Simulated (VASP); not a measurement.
# Rh (Fm-3m) in VASP: notebook

The runs below take Rh through single point, with LDA.

Program: VASP 6.6.1. These are calculated values, not measurements. Logs are shortened: lines on timing, memory, paths and dates and some standing lists are left out, and cuts for length are marked.

**1. The cell of the first run**

Symmetry: Fm-3m, No. 225, cubic system. Conventional cell: a = 3.758 Å, b = 3.758 Å, c = 3.758 Å, α = 90.00°, β = 90.00°, γ = 90.00°. Within 3.5 Å of Rh (site symmetry m-3m) lie 12 Rh at 2.66 Å.

**2. Single point, LDA**

File INCAR:

```
SYSTEM = Rh
ALGO = Normal ; EDIFF = 1E-6
ENCUT = 500 ; GGA_COMPAT = .FALSE.
ISIF = 2 ; ISMEAR = 0
LASPH = .TRUE. ; LCHARG = .FALSE.
LREAL = .FALSE. ; LWAVE = .FALSE.
NBANDS = 14 ; NELM = 120
PREC = Accurate ; SIGMA = 0.1
```

File KPOINTS:

```
k-points
0
G
  8 8 8
  0 0 0
```

File POSCAR:

```
Rh
1.0
    0.0000000000      1.8787596536      1.8787596536
    1.8787596536      0.0000000000      1.8787596536
    1.8787596536      1.8787596536      0.0000000000
Rh
1
Direct
    0.0000000000      0.0000000000      0.0000000000
```

Potentials or basis: VASP PAW LDA potentials, release 64 (Rh_pv).

On the command line:

```sh
$ cat potpaw_LDA.64/Rh_pv/POTCAR > POTCAR
$ mpirun -np 1 vasp_std > vasp.out
```

OUTCAR:

```text
SYSTEM = Rh
   EDIFF = 1E-6
   ENCUT = 500
   ISIF = 2
   ISMEAR = 0
   LASPH = .TRUE.
   LREAL = .FALSE.
   NELM = 120
   PREC = Accurate

 ion  position               nearest neighbor table
   1  0.000  0.000  0.000-

  LATTYP: Found a face centered cubic cell.
 ALAT       =     3.7575193072

  Lattice vectors:

 A1 = (   0.0000000000,   1.8787596536,   1.8787596536)
 A2 = (   1.8787596536,   0.0000000000,   1.8787596536)
 A3 = (   1.8787596536,   1.8787596536,   0.0000000000)

Analysis of symmetry for initial positions (statically):
=====================================================================
 Subroutine PRICEL returns:
 Original cell was already a primitive cell.

 Routine SETGRP: Setting up the symmetry group for a
 face centered cubic supercell.

 Subroutine GETGRP returns: Found 48 space group operations
 (whereof 48 operations were pure point group operations)
 out of a pool of 48 trial point group operations.

The static configuration has the point symmetry O_h .

Analysis of symmetry for dynamics (positions and initial velocities):
=====================================================================
 Subroutine PRICEL returns:
 Original cell was already a primitive cell.

 Routine SETGRP: Setting up the symmetry group for a
 face centered cubic supercell.

 Subroutine GETGRP returns: Found 48 space group operations
 (whereof 48 operations were pure point group operations)
 out of a pool of 48 trial point group operations.

The dynamic configuration has the point symmetry O_h .

 Subroutine INISYM returns: Found 48 space group operations
 (whereof 48 operations are pure point group operations),
 and found     1 'primitive' translations

----------------------------------------------------------------------------------------

                                     Primitive cell

  volume of cell :      13.2631

  direct lattice vectors                    reciprocal lattice vectors
     0.000000000  1.878759654  1.878759654    -0.266133030  0.266133030  0.266133030
     1.878759654  0.000000000  1.878759654     0.266133030 -0.266133030  0.266133030
     1.878759654  1.878759654  0.000000000     0.266133030  0.266133030 -0.266133030

  length of vectors
     2.656967383  2.656967383  2.656967383     0.460955930  0.460955930  0.460955930

  position of ions in fractional coordinates (direct lattice)
     0.000000000  0.000000000  0.000000000

  ion indices of the primitive-cell ions
   primitive index   ion index
                 1           1

----------------------------------------------------------------------------------------

 KPOINTS: k-points

Automatic generation of k-mesh.
 Grid dimensions read from file:
 generate k-points for:    8    8    8

 Generating k-lattice:

  Cartesian coordinates                     Fractional coordinates (reciprocal lattice)
    -0.033266629  0.033266629  0.033266629     0.125000000  0.000000000  0.000000000
     0.033266629 -0.033266629  0.033266629     0.000000000  0.125000000  0.000000000
     0.033266629  0.033266629 -0.033266629     0.000000000  0.000000000  0.125000000

  Length of vectors
     0.057619491  0.057619491  0.057619491

  Shift w.r.t. Gamma in fractional coordinates (k-lattice)
     0.000000000  0.000000000  0.000000000

 Subroutine IBZKPT returns following result:
 ===========================================

 Found     29 irreducible k-points:

 Following reciprocal coordinates:
            Coordinates               Weight
  0.000000  0.000000  0.000000      1.000000
  0.125000  0.000000  0.000000      8.000000
  0.250000  0.000000  0.000000      8.000000
  0.375000  0.000000  0.000000      8.000000
  0.500000  0.000000  0.000000      4.000000
  0.125000  0.125000  0.000000      6.000000
[... 16 lines left out ...]
  0.500000  0.250000  0.125000     48.000000
 -0.375000  0.250000  0.125000     24.000000
 [... further k-points ...]
   k-points           NKPTS =     29   k-points in BZ     NKDIM =     29   number of bands    NBANDS=     14
   number of dos      NEDOS =    301   number of ions     NIONS =      1
   total plane-waves  NPLWV =   8000
   dimension x,y,z NGX =    20 NGY =   20 NGZ =   20
   dimension x,y,z NGXF=    40 NGYF=   40 NGZF=   40
   ions per type =               1
   NGX,Y,Z   is equivalent  to a cutoff of  12.51, 12.51, 12.51 a.u.
   NGXF,Y,Z  is equivalent  to a cutoff of  25.03, 25.03, 25.03 a.u.
 SYSTEM =  Rh
   PREC   = accura    normal or accurate (medium, high low for compatibility)
   ISTART =      0    job   : 0-new  1-cont  2-samecut
   ICHARG =      2    charge: 1-file 2-atom 10-const
   ISPIN  =      1    spin polarized calculation?
   LNONCOLLINEAR =      F non collinear calculations
   LSORBIT =      F    spin-orbit coupling
   LASPH  =      T    aspherical Exc in radial PAW
   ENCUT  =  500.0 eV  36.75 Ry    6.06 a.u.   4.84  4.84  4.84*2*pi/ulx,y,z
   NELM   =    120;   NELMIN=  2; NELMDL= -5     # of ELM steps
   EDIFF  = 0.1E-05   stopping-criterion for ELM
   LREAL  =      F    real-space projection
   EDIFFG = 0.1E-04   stopping-criterion for IOM
   NSW    =      0    number of steps for IOM
   IBRION =     -1    ionic relax: 0-MD 1-quasi-New 2-CG
   NFREE  =      0    steps in history (QN), initial steepest desc. (CG)
   ISIF   =      2    stress and relaxation
   ISYM   =      2    0-nonsym 1-usesym 2-fastsym
   POTIM  = 0.5000    time-step for ionic-motion
   TEBEG  =    0.0;   TEEND  =   0.0 temperature during run
   PSTRESS=    0.0 pullay stress
   NELECT =      15.0000    total number of electrons
   NUPDOWN=      -1.0000    fix difference up-down
   EMIN   =  10.00;   EMAX   =-10.00  energy-range for DOS
   EFERMI =   0.00;   METHOD = LEGACY
   ISMEAR =     0;   SIGMA  =   0.10  broadening in eV -4-tet -1-fermi 0-gaus
   EFERMI_NEDOS =   21; number of points for ismear=-14 and -15
   IALGO  =     38    algorithm
   IMIX   =      4    mixing-type and parameters
     AMIX     =   0.40;   BMIX     =  1.00
     AMIX_MAG =   1.60;   BMIX_MAG =  1.00
  volume/ion in A,a.u.               =      13.26        89.50
  Fermi-wavevector in a.u.,A,eV,Ry     =   1.705653  3.223217 39.582781  2.909252
  Thomas-Fermi vector in A             =   2.784834
   LORBIT       =      0    0 simple, 1 ext, 2 COOP (PROOUT), +10 PAW based schemes
   GGA     = CA    functional components
   LHFCALC =     F    Hartree Fock is set to
   AEXX    =    0.0000 exact exchange contribution
   IVDW    =     0    specifies the selected vdW correction
   LEPSILON=     F    determine dielectric tensor
   LRPA    =     F    only Hartree local field effects (RPA)
 non-spin polarized calculation
 Gauss-broadening in eV      SIGMA  =   0.10
  energy-cutoff  :      500.00
  volume of cell :       13.26
 maximum number of plane-waves:       346
   NGX =  9   NGY =  9   NGZ =  9

 number of electron      15.0000003 magnetization

 Free energy of the ion-electron system (eV)
  ---------------------------------------------------
  ext. energy  EPLUGINS =         0.00000000
  ---------------------------------------------------
  free energy    TOTEN  =        -8.65020983 eV

  energy without entropy =       -8.64083736  energy(sigma->0) =       -8.64552359

 E-fermi :  12.4251     XC(G=0): -14.5778

 val. band max:       12.3957016651   @ k =  -0.3750   0.2500   0.0000
 cond. band min:      12.5029290388   @ k =   0.3750   0.0000   0.0000
 fundamental gap:      0.1072273737
 Fermi energy:        12.4251368210

 k-point     1 :       0.0000    0.0000    0.0000
  band No.  band energies     occupation
      1     -33.8017      2.00000
      2     -33.8017      2.00000
      3     -33.8017      2.00000
      4       4.0904      2.00000
      5       9.1176      2.00000
      6       9.1176      2.00000
      7       9.1176      2.00000
      8      11.3824      2.00000
      9      11.3824      2.00000
     10      28.2895      0.00000
     11      32.7098      0.00000
     12      33.9164      0.00000
     13      33.9164      0.00000
     14      33.9164      0.00000

 k-point     2 :       0.1250    0.0000    0.0000
  band No.  band energies     occupation
      1     -33.9299      2.00000
      2     -33.8188      2.00000
      3     -33.8188      2.00000
      4       4.7148      2.00000
      5       8.8677      2.00000
      6       9.3460      2.00000
      7       9.3460      2.00000
      8      11.2722      2.00000
      9      11.2722      2.00000
     10      29.1811      0.00000
     11      31.3841      0.00000
     12      32.7117      0.00000
     13      34.8748      0.00000
     14      34.8748      0.00000

 k-point     3 :       0.2500    0.0000    0.0000
  band No.  band energies     occupation
      1     -34.2331      2.00000
      2     -33.8601      2.00000
      3     -33.8601      2.00000
      4       5.9157      2.00000
      5       8.9919      2.00000
      6       9.5087      2.00000
      7       9.5087      2.00000
      8      11.5398      2.00000
      9      11.5398      2.00000
     10      27.7074      0.00000
     11      30.0559      0.00000
     12      32.7114      0.00000
     13      37.1793      0.00000
     14      37.1793      0.00000

 k-point     4 :       0.3750    0.0000    0.0000
  band No.  band energies     occupation
      1     -34.5279      2.00000
      2     -33.9010      2.00000
      3     -33.9010      2.00000
      4       6.0543      2.00000
      5       9.2160      2.00000
      6       9.2160      2.00000
      7      11.1762      2.00000
      8      12.5029      0.27127
      9      12.5029      0.27126
     10      23.7945      0.00000
     11      28.5927      0.00000
     12      32.7116      0.00000
     13      35.2978      0.00000
     14      35.2978      0.00000

 k-point     5 :       0.5000    0.0000    0.0000
  band No.  band energies     occupation
      1     -34.6476      2.00000
      2     -33.9178      2.00000
      3     -33.9178      2.00000
      4       5.9175      2.00000
      5       9.0497      2.00000
      6       9.0497      2.00000
      7      13.0371      0.00000
      8      13.0371      0.00000
      9      13.0464      0.00000
     10      21.3676      0.00000
     11      27.8280      0.00000
[... 276 lines left out ...]
 k-point    22 :       0.3750    0.2500    0.1250
  band No.  band energies     occupation
      1     -34.3059      2.00000
      2     -34.0171      2.00000
      3     -33.9131      2.00000
      4       7.0714      2.00000
      5       7.7163      2.00000
      6       9.1354      2.00000
      7      10.8379      2.00000
      8      11.0746      2.00000
      9      13.2631      0.00000
     10      28.2080      0.00000
     11      29.7185      0.00000
     12      32.3284      0.00000
     13      32.7202      0.00000
     14      34.3341      0.00000

 k-point    23 :       0.5000    0.2500    0.1250
  band No.  band energies     occupation
      1     -34.4646      2.00000
      2     -34.1109      2.00000
      3     -33.9623      2.00000
      4       7.1748      2.00000
      5       8.2585      2.00000
      6       8.8195      2.00000
      7      10.5814      2.00000
      8      12.2752      1.96604
      9      15.6689      0.00000
     10      24.3142      0.00000
     11      28.5813      0.00000
     12      30.3778      0.00000
     13      32.7134      0.00000
     14      35.0802      0.00000

 k-point    24 :      -0.3750    0.2500    0.1250
  band No.  band energies     occupation
      1     -34.5328      2.00000
      2     -34.1403      2.00000
      3     -33.9889      2.00000
      4       7.0979      2.00000
      5       7.9990      2.00000
      6       9.5755      2.00000
      7      10.2760      2.00000
      8      12.8195      0.00000
      9      17.9768      0.00000
     10      21.0998      0.00000
     11      28.7159      0.00000
     12      29.5419      0.00000
     13      32.7131      0.00000
     14      33.7665      0.00000

 [... further k-points ...]

------------------------ aborting loop because EDIFF is reached ----------------------------------------

  FORCE on cell =-STRESS in cart. coord.  units (eV):
  Direction    XX          YY          ZZ          XY          YZ          ZX
  --------------------------------------------------------------------------------------
  -------------------------------------------------------------------------------------
  Total        0.0763312      0.0763312      0.0763312      0.0000000      0.0000000      0.0000000
  in kB        9.2208119      9.2208119      9.2208119      0.0000000      0.0000000      0.0000000
  external PRESSURE =       9.2208119 kB  Pullay stress =       0.0000000 kB

 VOLUME and BASIS-vectors are now :
 -----------------------------------------------------------------------------
  energy-cutoff  :      500.00
  volume of cell :       13.26
      direct lattice vectors                 reciprocal lattice vectors
     0.000000000  1.878759654  1.878759654    -0.266133030  0.266133030  0.266133030
     1.878759654  0.000000000  1.878759654     0.266133030 -0.266133030  0.266133030
     1.878759654  1.878759654  0.000000000     0.266133030  0.266133030 -0.266133030

 POSITION                                       TOTAL-FORCE (eV/Angst)
 -----------------------------------------------------------------------------------
      0.00000      0.00000      0.00000        -0.000000      0.000000      0.000000
 -----------------------------------------------------------------------------------
    total drift:                                0.000000     -0.000000      0.000000

  FREE ENERGIE OF THE ION-ELECTRON SYSTEM (eV)
  ---------------------------------------------------
  free  energy   TOTEN  =        -8.6502098273 eV

  energy  without entropy=       -8.6408373561  energy(sigma->0) =       -8.64552359
```

Run time: 3.3 s. Hardware: 1 thread of Intel Xeon 8481C, shared host; peak memory 0.12 GiB.

Results:

```
Free energy            : -8.6502 eV
Pressure               : 0.9 GPa
Band gap on the k mesh : zero (an odd number of electrons rules out a gap without spin polarisation)
```

Caveat: the k points lie up to 0.36 Å⁻¹ apart, too coarse for converged energies and pressures of a metal.

**3. Single point, LDA (14.02 Å³/atom)**

This run uses another cell than the first one, of 14.02 Å³/atom.

File INCAR:

```
SYSTEM = Rh
PREC     = Accurate       ! precision mode
ENCUT    = 500            ! plane-wave cutoff, eV
EDIFF    = 1E-6           ! SCF threshold, eV
ISMEAR   = 0              ! smearing method
SIGMA    = 0.1            ! smearing width, eV
LREAL    = .FALSE.        ! projectors in reciprocal space
LASPH    = .TRUE.         ! aspherical terms in the spheres
NELM     = 120            ! most SCF steps
ALGO     = Normal         ! electronic algorithm
ISIF     = 2              ! what is computed and relaxed
LWAVE    = .FALSE.        ! write WAVECAR
LCHARG   = .FALSE.        ! write CHGCAR
GGA      = CA             ! functional
NBANDS   = 14             ! bands
GGA_COMPAT= .FALSE.
```

File KPOINTS:

```
Automatic mesh
0
G
  20 20 20
  0 0 0
```

File POSCAR:

```
Rh
1.0
    0.0000000000      1.9136549283      1.9136549283
    1.9136549283      0.0000000000      1.9136549283
    1.9136549283      1.9136549283      0.0000000000
Rh
1
Direct
    0.0000000000      0.0000000000      0.0000000000
```

Potentials or basis: VASP PAW LDA potentials, release 64 (Rh_pv).

On the command line:

```sh
$ cat potpaw_LDA.64/Rh_pv/POTCAR > POTCAR
$ mpirun -np 1 vasp_std > vasp.out
```

It took 28 s on 1 thread of Intel Xeon 8481C, shared host; peak memory 0.15 GiB.

The run converged. Its results:

- Free energy: -8.6501 eV
- Pressure: -15.2 GPa
- Band gap on the k mesh: zero (an odd number of electrons rules out a gap without spin polarisation)

Levels at points of the mesh, in eV from the Fermi level:
| k point | band 4 | band 5 | band 6 | band 7 | band 8 | band 9 | band 10 | band 11 |
| --- | --- | --- | --- | --- | --- | --- | --- | --- |
| (0.00, 0.00, 0.00) | -7.89 | -3.02 | -3.02 | -3.02 | -0.96 | -0.96 | 15.96 | 20.40 |
| (0.50, 0.00, 0.00) | -6.01 | -3.08 | -3.08 | 0.56 | 0.56 | 0.71 | 8.38 | 15.47 |
| (0.50, 0.50, 0.00) | -6.16 | -5.82 | 0.54 | 0.95 | 0.95 | 3.17 | 11.99 | 13.09 |

Caveat: the cell stands under tension.

**4. Single point, LDA (12.83 Å³/atom)**

This run uses another cell than the first one, of 12.83 Å³/atom.

File INCAR:

```
SYSTEM = Rh
  ALGO = Normal
  EDIFF = 1E-6
  ENCUT = 500
  GGA = CA
  GGA_COMPAT = .FALSE.
  ISIF = 2
  ISMEAR = 0
  LASPH = .TRUE.
  LCHARG = .FALSE.
  LREAL = .FALSE.
  LWAVE = .FALSE.
  NBANDS = 14
  NELM = 120
  PREC = Accurate
  SIGMA = 0.1
```

File KPOINTS:

```
k-points
0
G
  20 20 20
  0 0 0
```

File POSCAR:

```
Rh
1.0
    0.0000000000      1.8578853827      1.8578853827
    1.8578853827      0.0000000000      1.8578853827
    1.8578853827      1.8578853827      0.0000000000
Rh
1
Direct
    0.0000000000      0.0000000000      0.0000000000
```

On the command line:

```sh
$ cat potpaw_LDA.64/Rh_pv/POTCAR > POTCAR
$ mpirun -np 1 vasp_std > vasp.out
```

Wall time 24 s (1 thread of Intel Xeon 8481C, shared host); peak memory 0.15 GiB.

It converged, with:

* Free energy: -8.6721 eV
* Pressure: 11.5 GPa
* Band gap on the k mesh: zero (an odd number of electrons rules out a gap without spin polarisation)

Levels at points of the mesh, in eV from the Fermi level:
```tsv
k point	band 4	band 5	band 6	band 7	band 8	band 9	band 10	band 11
(0.00, 0.00, 0.00)	-8.55	-3.47	-3.47	-3.47	-1.09	-1.09	15.86	20.15
(0.50, 0.00, 0.00)	-6.78	-3.55	-3.55	0.62	0.66	0.66	9.33	15.41
(0.50, 0.50, 0.00)	-7.04	-6.65	0.64	1.12	1.12	3.30	13.17	13.61
```

Caveat: the cell stands under pressure.

**5. The runs side by side**

| cell | k mesh | gap on the mesh (eV) | pressure (GPa) |
| --- | --- | --- | --- |
| a = 2.657 Å, angles 60.0°, 1 atom | 8 × 8 × 8 | none | 0.9 |
| a = 2.706 Å, angles 60.0°, 1 atom | 20 × 20 × 20 | none | -15.2 |
| a = 2.627 Å, angles 60.0°, 1 atom | 20 × 20 × 20 | none | 11.5 |

Alike in all rows: task single point; level LDA; potentials or basis VASP PAW LDA potentials, release 64 (Rh_pv); no spin polarisation; cutoff (eV) 500; smearing gaussian 0.1 eV.

Caveats: some runs use coarse meshes; the cell stands under tension (at least some runs); the cell stands under pressure (at least some runs).

Total energies depend on the potentials used, so only differences within one code and one set of settings carry meaning.

The gap in the log of VASP goes by the Fermi energy; the results here count the filled bands.